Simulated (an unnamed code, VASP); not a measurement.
## Al5GaN6 in VASP and in the unnamed code

Contents of INCAR:

```
ALGO = Normal
EDIFF = 1E-6
EDIFFG = -0.04
ENCUT = 600
GGA = PE
IBRION = 2
ISIF = 3
ISMEAR = 0
LASPH = T
LCHARG = F
LREAL = F
LWAVE = F
NELM = 60
NSW = 90
PREC = Accurate
SIGMA = 0.1
```

KPOINTS

```
k-points
0
Gamma
  6 6 1
```

Contents of POSCAR:

```
Al5GaN6
1.0
    3.3419538300      0.0000000000      0.0000000000
   -1.6709769100      2.8942169100      0.0000000000
    0.0000000000      0.0000000000     16.3721632300
Al Ga N
5 1 6
Direct
    0.0000000000      0.0000000000      0.5000000000
    0.3333333300      0.6666666700      0.3333333300
    0.6666666700      0.3333333300      0.1666666700
    0.3333333300      0.6666666700      0.8333333300
    0.6666666700      0.3333333300      0.6666666700
    0.0000000000      0.0000000000      0.0000000000
    0.3333333300      0.6666666700      0.5833333300
    0.6666666700      0.3333333300      0.4166666700
    0.0000000000      0.0000000000      0.2500000000
    0.3333333300      0.6666666700      0.0833333300
    0.6666666700      0.3333333300      0.9166666700
    0.0000000000      0.0000000000      0.7500000000
```

Input for the unnamed code:

```yaml
crystal:
  lattice:
    - [3.34195383, 0.0, 0.0]
    - [-1.67097691, 2.89421691, 0.0]
    - [0.0, 0.0, 16.37216323]
  atoms:
    - { symbol: Al, position: [0.0, 0.0, 0.5] }
    - { symbol: Al, position: [0.33333333, 0.66666667, 0.33333333] }
    - { symbol: Al, position: [0.66666667, 0.33333333, 0.16666667] }
    - { symbol: Al, position: [0.33333333, 0.66666667, 0.83333333] }
    - { symbol: Al, position: [0.66666667, 0.33333333, 0.66666667] }
    - { symbol: Ga, position: [0.0, 0.0, 0.0] }
    - { symbol: "N", position: [0.33333333, 0.66666667, 0.58333333] }
    - { symbol: "N", position: [0.66666667, 0.33333333, 0.41666667] }
    - { symbol: "N", position: [0.0, 0.0, 0.25] }
    - { symbol: "N", position: [0.33333333, 0.66666667, 0.08333333] }
    - { symbol: "N", position: [0.66666667, 0.33333333, 0.91666667] }
    - { symbol: "N", position: [0.0, 0.0, 0.75] }
basis:
  ecutwfc: 420
kpoints:
  mp_grid: { grid: [6, 6, 1] }
hamiltonian:
  xc: pbe
scf:
  occupations: { method: gaussian, width: 0.1 }
  lower_state_search: "off"
output:
  forces: true
  stress: true
  eigenvalues: true
relax:
  adjacent_minimum: "off"
  f_tol: 0.04
  max_steps: 70
  cell: { stress_tol: 0.4 }
```

Alike in both runs: task relaxation of cell and atoms; functional PBE; k mesh 6 × 6 × 1; occupations gaussian, width 0.1 eV; no spin polarisation.

```csv
,VASP,unnamed code
version,VASP 6.6.1,unnamed code
potentials or method,"VASP PAW PBE potentials, release 64 (Al, Ga_d, N), cutoff 600 eV","scalar-relativistic, plane waves, PAW"
valence electrons in the cell,58,58
```

```tsv
	VASP	unnamed code	unnamed code less VASP
gap on the k mesh at the Fermi level, each at its own relaxed structure (eV)	3.17	3.18	+0.010
relaxed volume (Å³/atom)	8.63	8.64	+0.011
relaxed length of the cell vector where the two differ most in proportion (Å)	14.218	14.225	+0.0073
```

Noted on VASP's run: the volume moved by over 15 %.

Cost of the runs:

|  | VASP | unnamed code |
| --- | --- | --- |
| wall time | not given | 36 s |
| run on | 1 core | 1 thread |
| processor | AMD EPYC 7R13 | Arm Neoverse V1 |
| launch command | `mpirun -np 1 vasp_std > vasp.out` | `dft run input.yaml --threads 1 --pin off --max-ram 2560MiB --backend cpu --events-out ev --progress --plain --runs-dir out` |

Each time is that of a single run on a shared host, so it is rough. The unnamed code's time covers its whole relaxation, of 10 steps. The unnamed code was a development build.
